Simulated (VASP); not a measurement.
# W (Im-3m) in VASP: single point with LDA

Aim: the single point of W with LDA.

All numbers are computed with VASP 6.6.1; they aren't measurements. Logs are shortened: lines on timing, memory, paths and dates and some standing lists are left out, and cuts for length are marked.

## Step 1: The cell of the first run

Symmetry: Im-3m, No. 229, cubic system. Conventional cell: a = 3.136 Å, b = 3.136 Å, c = 3.136 Å, α = 90.00°, β = 90.00°, γ = 90.00°. W (site symmetry m-3m) has 14 W at 2.72 to 3.14 Å within 3.6 Å.

## Step 2: Single point, LDA

INCAR reads:

```
PREC = Accurate
ENCUT = 500
EDIFF = 1E-6
ISMEAR = 0
SIGMA = 0.1
LREAL = F
LASPH = T
NELM = 120
ALGO = Normal
ISIF = 2
LWAVE = F
LCHARG = T
LELF = T
LVHAR = T
NBANDS = 13
GGA_COMPAT = F
```

KPOINTS reads:

```
Automatic mesh
0
Gamma
  18 18 18
```

POSCAR reads:

```
W
1.0
   -1.5680682431      1.5680682431      1.5680682431
    1.5680682431     -1.5680682431      1.5680682431
    1.5680682431      1.5680682431     -1.5680682431
W
1
Direct
    0.0000000000      0.0000000000      0.0000000000
```

Potentials or basis: VASP PAW LDA potentials, release 64 (W_sv).

Run with:

```bash
> cat potpaw_LDA.64/W_sv/POTCAR > POTCAR
> mpirun -np 1 vasp_std > vasp.out
```

OUTCAR:

```text
PREC = Accurate
   ENCUT = 500
   EDIFF = 1E-6
   ISMEAR = 0
   LREAL = F
   LASPH = T
   NELM = 120
   ISIF = 2

 ion  position               nearest neighbor table
   1  0.000  0.000  0.000-

  LATTYP: Found a body centered cubic cell.
 ALAT       =     3.1361364862

  Lattice vectors:

 A1 = (  -1.5680682431,   1.5680682431,   1.5680682431)
 A2 = (   1.5680682431,  -1.5680682431,   1.5680682431)
 A3 = (   1.5680682431,   1.5680682431,  -1.5680682431)

Analysis of symmetry for initial positions (statically):
=====================================================================
 Subroutine PRICEL returns:
 Original cell was already a primitive cell.

 Routine SETGRP: Setting up the symmetry group for a
 body centered cubic supercell.

 Subroutine GETGRP returns: Found 48 space group operations
 (whereof 48 operations were pure point group operations)
 out of a pool of 48 trial point group operations.

The static configuration has the point symmetry O_h .

Analysis of symmetry for dynamics (positions and initial velocities):
=====================================================================
 Subroutine PRICEL returns:
 Original cell was already a primitive cell.

 Routine SETGRP: Setting up the symmetry group for a
 body centered cubic supercell.

 Subroutine GETGRP returns: Found 48 space group operations
 (whereof 48 operations were pure point group operations)
 out of a pool of 48 trial point group operations.

The dynamic configuration has the point symmetry O_h .

 Subroutine INISYM returns: Found 48 space group operations
 (whereof 48 operations are pure point group operations),
 and found     1 'primitive' translations

----------------------------------------------------------------------------------------

                                     Primitive cell

  volume of cell :      15.4225

  direct lattice vectors                    reciprocal lattice vectors
    -1.568068243  1.568068243  1.568068243     0.000000000  0.318863673  0.318863673
     1.568068243 -1.568068243  1.568068243     0.318863673  0.000000000  0.318863673
     1.568068243  1.568068243 -1.568068243     0.318863673  0.318863673  0.000000000

  length of vectors
     2.715973867  2.715973867  2.715973867     0.450941331  0.450941331  0.450941331

  position of ions in fractional coordinates (direct lattice)
     0.000000000  0.000000000  0.000000000

  ion indices of the primitive-cell ions
   primitive index   ion index
                 1           1

----------------------------------------------------------------------------------------

 KPOINTS: Automatic mesh

Automatic generation of k-mesh.
 Grid dimensions read from file:
 generate k-points for:   18   18   18

 Generating k-lattice:

  Cartesian coordinates                     Fractional coordinates (reciprocal lattice)
     0.000000000  0.017714649  0.017714649     0.055555556  0.000000000  0.000000000
     0.017714649  0.000000000  0.017714649     0.000000000  0.055555556  0.000000000
     0.017714649  0.017714649  0.000000000     0.000000000  0.000000000  0.055555556

  Length of vectors
     0.025052296  0.025052296  0.025052296

  Shift w.r.t. Gamma in fractional coordinates (k-lattice)
     0.000000000  0.000000000  0.000000000

 Subroutine IBZKPT returns following result:
 ===========================================

 Found    195 irreducible k-points:

 Following reciprocal coordinates:
            Coordinates               Weight
  0.000000  0.000000  0.000000      1.000000
  0.055556  0.000000  0.000000     12.000000
  0.111111  0.000000  0.000000     12.000000
  0.166667  0.000000  0.000000     12.000000
  0.222222  0.000000  0.000000     12.000000
  0.277778  0.000000  0.000000     12.000000
[... 16 lines left out ...]
  0.333333  0.111111  0.000000     48.000000
  0.388889  0.111111  0.000000     48.000000
 [... further k-points ...]
   k-points           NKPTS =    195   k-points in BZ     NKDIM =    195   number of bands    NBANDS=     13
   number of dos      NEDOS =    301   number of ions     NIONS =      1
   total plane-waves  NPLWV =   8000
   dimension x,y,z NGX =    20 NGY =   20 NGZ =   20
   dimension x,y,z NGXF=    40 NGYF=   40 NGZF=   40
   ions per type =               1
   NGX,Y,Z   is equivalent  to a cutoff of  12.24, 12.24, 12.24 a.u.
   NGXF,Y,Z  is equivalent  to a cutoff of  24.48, 24.48, 24.48 a.u.
 SYSTEM =  unknown system
   PREC   = accura    normal or accurate (medium, high low for compatibility)
   ISTART =      0    job   : 0-new  1-cont  2-samecut
   ICHARG =      2    charge: 1-file 2-atom 10-const
   ISPIN  =      1    spin polarized calculation?
   LNONCOLLINEAR =      F non collinear calculations
   LSORBIT =      F    spin-orbit coupling
   LASPH  =      T    aspherical Exc in radial PAW
   ENCUT  =  500.0 eV  36.75 Ry    6.06 a.u.   4.95  4.95  4.95*2*pi/ulx,y,z
   NELM   =    120;   NELMIN=  2; NELMDL= -5     # of ELM steps
   EDIFF  = 0.1E-05   stopping-criterion for ELM
   LREAL  =      F    real-space projection
   EDIFFG = 0.1E-04   stopping-criterion for IOM
   NSW    =      0    number of steps for IOM
   IBRION =     -1    ionic relax: 0-MD 1-quasi-New 2-CG
   NFREE  =      0    steps in history (QN), initial steepest desc. (CG)
   ISIF   =      2    stress and relaxation
   ISYM   =      2    0-nonsym 1-usesym 2-fastsym
   POTIM  = 0.5000    time-step for ionic-motion
   TEBEG  =    0.0;   TEEND  =   0.0 temperature during run
   PSTRESS=    0.0 pullay stress
   NELECT =      14.0000    total number of electrons
   NUPDOWN=      -1.0000    fix difference up-down
   EMIN   =  10.00;   EMAX   =-10.00  energy-range for DOS
   EFERMI =   0.00;   METHOD = LEGACY
   ISMEAR =     0;   SIGMA  =   0.10  broadening in eV -4-tet -1-fermi 0-gaus
   EFERMI_NEDOS =   21; number of points for ismear=-14 and -15
   IALGO  =     38    algorithm
   IMIX   =      4    mixing-type and parameters
     AMIX     =   0.40;   BMIX     =  1.00
     AMIX_MAG =   1.60;   BMIX_MAG =  1.00
  volume/ion in A,a.u.               =      15.42       104.08
  Fermi-wavevector in a.u.,A,eV,Ry     =   1.585134  2.995468 34.186661  2.512649
  Thomas-Fermi vector in A             =   2.684645
   LORBIT       =      0    0 simple, 1 ext, 2 COOP (PROOUT), +10 PAW based schemes
   GGA     = CA    functional components
   LHFCALC =     F    Hartree Fock is set to
   AEXX    =    0.0000 exact exchange contribution
   IVDW    =     0    specifies the selected vdW correction
   LEPSILON=     F    determine dielectric tensor
   LRPA    =     F    only Hartree local field effects (RPA)
 non-spin polarized calculation
 Gauss-broadening in eV      SIGMA  =   0.10
  energy-cutoff  :      500.00
  volume of cell :       15.42
 maximum number of plane-waves:       405
   NGX =  9   NGY =  9   NGZ =  9

 number of electron      14.0000004 magnetization

 Free energy of the ion-electron system (eV)
  ---------------------------------------------------
  ext. energy  EPLUGINS =         0.00000000
  ---------------------------------------------------
  free energy    TOTEN  =       -14.10070685 eV

  energy without entropy =      -14.09695919  energy(sigma->0) =      -14.09883302

 E-fermi :  11.7100     XC(G=0): -13.9846

 val. band max:       11.6874049049   @ k =   0.3889   0.0556   0.0556
 cond. band min:      11.7107719470   @ k =  -0.2778   0.3333   0.2222
 fundamental gap:      0.0233670421
 Fermi energy:        11.7099644735

 k-point     1 :       0.0000    0.0000    0.0000
  band No.  band energies     occupation
      1     -61.9929      2.00000
      2     -25.7568      2.00000
      3     -25.7568      2.00000
      4     -25.7568      2.00000
      5       2.0296      2.00000
      6      10.4141      2.00000
      7      10.4141      2.00000
      8      10.4141      2.00000
      9      13.9749      0.00000
     10      13.9749      0.00000
     11      26.3593      0.00000
     12      26.3593      0.00000
     13      26.3593      0.00000

 k-point     2 :       0.0556    0.0000    0.0000
  band No.  band energies     occupation
      1     -61.9882      2.00000
      2     -25.8040      2.00000
      3     -25.7714      2.00000
      4     -25.7571      2.00000
      5       2.1855      2.00000
      6      10.3191      2.00000
      7      10.3940      2.00000
      8      10.5643      2.00000
      9      13.8203      0.00000
     10      13.9755      0.00000
     11      26.4943      0.00000
     12      26.6220      0.00000
     13      26.7505      0.00000

 k-point     3 :       0.1111    0.0000    0.0000
  band No.  band energies     occupation
      1     -61.9747      2.00000
      2     -25.9381      2.00000
      3     -25.8131      2.00000
      4     -25.7579      2.00000
      5       2.6346      2.00000
      6      10.0570      2.00000
      7      10.3058      2.00000
      8      11.0101      2.00000
      9      13.4914      0.00000
     10      13.9851      0.00000
     11      26.8368      0.00000
     12      27.3859      0.00000
     13      27.7556      0.00000
[... 305 lines left out ...]
 k-point    23 :       0.3333    0.1111    0.0000
  band No.  band energies     occupation
      1     -61.8494      2.00000
      2     -27.0041      2.00000
      3     -26.2121      2.00000
      4     -25.8279      2.00000
      5       5.7834      2.00000
      6       8.3151      2.00000
      7      10.4912      2.00000
      8      13.6862      0.00000
      9      14.8993      0.00000
     10      17.3134      0.00000
     11      24.1095      0.00000
     12      25.3794      0.00000
     13      30.0512      0.00000

 k-point    24 :       0.3889    0.1111    0.0000
  band No.  band energies     occupation
      1     -61.8365      2.00000
      2     -27.1018      2.00000
      3     -26.2603      2.00000
      4     -25.8297      2.00000
      5       5.7494      2.00000
      6       8.1697      2.00000
      7      11.2697      2.00000
      8      13.7722      0.00000
      9      15.1557      0.00000
     10      18.4059      0.00000
     11      23.0540      0.00000
     12      24.5086      0.00000
     13      29.0111      0.00000

 [... further k-points ...]
[... 5 lines left out ...]
  --------------------------------------------------------------------------------------
  -------------------------------------------------------------------------------------
  Total        0.1794048      0.1794048      0.1794048     -0.0000000      0.0000000      0.0000000
  in kB       18.6375912     18.6375912     18.6375912     -0.0000000      0.0000000      0.0000000
  external PRESSURE =      18.6375912 kB  Pullay stress =       0.0000000 kB

 VOLUME and BASIS-vectors are now :
 -----------------------------------------------------------------------------
  energy-cutoff  :      500.00
  volume of cell :       15.42
      direct lattice vectors                 reciprocal lattice vectors
    -1.568068243  1.568068243  1.568068243     0.000000000  0.318863673  0.318863673
     1.568068243 -1.568068243  1.568068243     0.318863673  0.000000000  0.318863673
     1.568068243  1.568068243 -1.568068243     0.318863673  0.318863673  0.000000000

 POSITION                                       TOTAL-FORCE (eV/Angst)
 -----------------------------------------------------------------------------------
      0.00000      0.00000      0.00000        -0.000000     -0.000000      0.000000
 -----------------------------------------------------------------------------------
    total drift:                                0.000000     -0.000000      0.000000

  FREE ENERGIE OF THE ION-ELECTRON SYSTEM (eV)
  ---------------------------------------------------
  free  energy   TOTEN  =       -14.1007068464 eV

  energy  without entropy=      -14.0969591889  energy(sigma->0) =      -14.09883302
```

It took 20 s on 1 thread of Intel Xeon 8481C, shared host; peak memory 0.14 GiB.

Results:

| Item | Value |
| --- | --- |
| Free energy | -14.1007 eV |
| Pressure | 1.9 GPa |
| Band gap on the k mesh | zero (bands 7 and 8 overlap by 6.65 eV) |

Levels at points of the mesh, in eV from the Fermi level:
| k point | band 4 | band 5 | band 6 | band 7 | band 8 | band 9 | band 10 | band 11 |
| --- | --- | --- | --- | --- | --- | --- | --- | --- |
| (0.00, 0.00, 0.00) | -37.47 | -9.68 | -1.30 | -1.30 | -1.30 | 2.26 | 2.26 | 14.65 |
| (0.50, 0.00, 0.00) | -37.48 | -6.42 | -3.71 | 0.95 | 2.19 | 3.18 | 6.40 | 11.55 |
| (0.50, 0.50, 0.50) | -38.47 | -6.06 | -6.06 | 5.36 | 5.36 | 5.36 | 8.59 | 8.59 |

Caveat: spin-orbit coupling is left out, which moves the levels of the heavy elements.

The gap in the log of VASP goes by the Fermi energy; the results here count the filled bands.